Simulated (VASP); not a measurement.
Runs of VASP 6.6.1 on Sr. The structure is that of space group P6_3/mmc (No. 194), or close to it. The cells are those of the table. This isn't the form of Sr at room conditions, which is fcc.

```tsv
cell	k mesh	gap on the mesh (eV)	pressure (GPa)
a = 4.505, b = 4.505, c = 7.384 Å, angles 90.0, 90.0, 120.0°, 2 atoms	10 × 10 × 5	none	-1.0
a = 4.219, b = 4.219, c = 6.915 Å, angles 90.0, 90.0, 120.0°, 2 atoms	10 × 10 × 5	none	1.1
a = 4.450, b = 4.450, c = 7.295 Å, angles 90.0, 90.0, 120.0°, 2 atoms	10 × 10 × 5	none	(a)
a = 4.157, b = 4.157, c = 6.813 Å, angles 90.0, 90.0, 120.0°, 2 atoms	10 × 10 × 5	none	(b)
a = 4.338, b = 4.338, c = 7.110 Å, angles 90.0, 90.0, 120.0°, 2 atoms	14 × 14 × 8	none	0.0
a = 4.279, b = 4.279, c = 7.014 Å, angles 90.0, 90.0, 120.0°, 2 atoms	10 × 10 × 5	none	0.5
a = 4.395, b = 4.395, c = 7.204 Å, angles 90.0, 90.0, 120.0°, 2 atoms	10 × 10 × 5	none	-0.4
a = 4.338, b = 4.338, c = 7.110 Å, angles 90.0, 90.0, 120.0°, 2 atoms	10 × 10 × 5	none	0.0
```

Alike in all rows: task single point; level revPBE; potentials or basis VASP PAW PBE potentials, release 64 (Sr_sv); no spin polarisation; cutoff (eV) 520; smearing fermi-dirac 0.1 eV.

Task: Estimate the missing entries.

Result: (a) -0.7; (b) 1.7.

Caveats: the PAW data sets were made with another functional, which shifts forces and pressure a little.

A k mesh can miss the band edges, and the runs leave out spin-orbit coupling on Sr.

A gap of «none» marks levels without a gap at the run's occupations.

Time and hardware: 8 timed runs behind this (revPBE single point; inputs of 2 atoms) took 23 to 56 s of wall time each (median 26 s), on one MPI rank of Intel Xeon 6975P-C (Granite Rapids). Launch command: `mpirun -np 1 vasp_std > vasp.out`. The hosts were shared with other jobs.
